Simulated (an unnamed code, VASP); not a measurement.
# ZnO in VASP and in the unnamed code

File INCAR:

```
PREC = Accurate
ENCUT = 1340
EDIFF = 1E-6
ISMEAR = 0
SIGMA = 0.013000000000000001
LREAL = False
LASPH = True
NELM = 120
ALGO = Normal
ISIF = 2
LWAVE = False
LCHARG = False
GGA = PE
NBANDS = 26
GGA_COMPAT = False
```

KPOINTS

```
Automatic mesh
0
Gamma
  9 9 5
```

File POSCAR:

```
ZnO
1.0
    3.2493080000      0.0000000000      0.0000000000
   -1.6246540000      2.8139832727      0.0000000000
    0.0000000000      0.0000000000      5.2057090000
Zn O
2 2
Direct
    0.6666666667      0.3333333333      0.0000000000
    0.3333333333      0.6666666667      0.5000000000
    0.3333333333      0.6666666667      0.8790100000
    0.6666666667      0.3333333333      0.3790100000
```

File input.yaml:

```yaml
crystal:
  lattice:
    - [3.249308, 0.0, 0.0]
    - [-1.624654, 2.8139832727, 0.0]
    - [0.0, 0.0, 5.205709]
  atoms:
    - { symbol: Zn, position: [0.6666666667, 0.3333333333, 0.0] }
    - { symbol: Zn, position: [0.3333333333, 0.6666666667, 0.5] }
    - { symbol: O, position: [0.3333333333, 0.6666666667, 0.87901] }
    - { symbol: O, position: [0.6666666667, 0.3333333333, 0.37901] }
hamiltonian:
  xc: pbe
  pseudopotentials: { kind: paw }
kpoints:
  mp_grid: { grid: [9, 9, 5] }
scf:
  occupations: { method: gaussian, width: 0.013 }
output:
  forces: true
  stress: true
  eigenvalues: true
  write_density: true
  write_potential: true
  elf: true
  volumetric_format: npy
```

Alike in both runs: task single point; functional PBE; k mesh 9 × 9 × 5; occupations gaussian, width 0.013 eV; no spin polarisation.

|  | VASP | unnamed code |
| --- | --- | --- |
| version | VASP 6.6.1 | unnamed code |
| potentials or method | VASP PAW PBE potentials, release 64 (Zn, O_h) | unnamed-code PAW |
| plane-wave cutoff (eV) | 1340 | 420 |
| valence electrons in the cell | 36 | 36 |

The unnamed code gave:

- gap on the k mesh at the Fermi level (eV): 0.80
- least direct gap on the mesh (eV): 0.80
- pressure (GPa): 4.9
- traceless stress, the component that is largest in VASP (GPa): 1.14
- rms of the force components (eV/Å): 0.040

**Question.** What did VASP give for the same quantities?

**Answer.** gap on the k mesh at the Fermi level (eV): 0.79; least direct gap on the mesh (eV): 0.79; pressure (GPa): 5.8; traceless stress, the component that is largest in VASP (GPa): 1.16; rms of the force components (eV/Å): 0.042.

Atom by atom the forces differ by 0.002 eV/Å (rms over components).

Noted on the unnamed code's run: odd divisions of the mesh miss points on the zone boundary, where band edges often lie, so the gap on the mesh can be too wide.

Time and hardware:

- unnamed code: 7.2 s of wall time on 2 threads of an Intel Xeon at 2.5 GHz (Skylake/Cascade Lake), started by `dft run input.yaml --threads 2 --pin off --max-ram 5632MiB --backend cpu --events-out ev --progress --plain --runs-dir out`.

Each time is that of a single run on a shared host, so it is rough. A time includes anything else that the run computed. The unnamed code was a development build. These times show the scale of the cost.
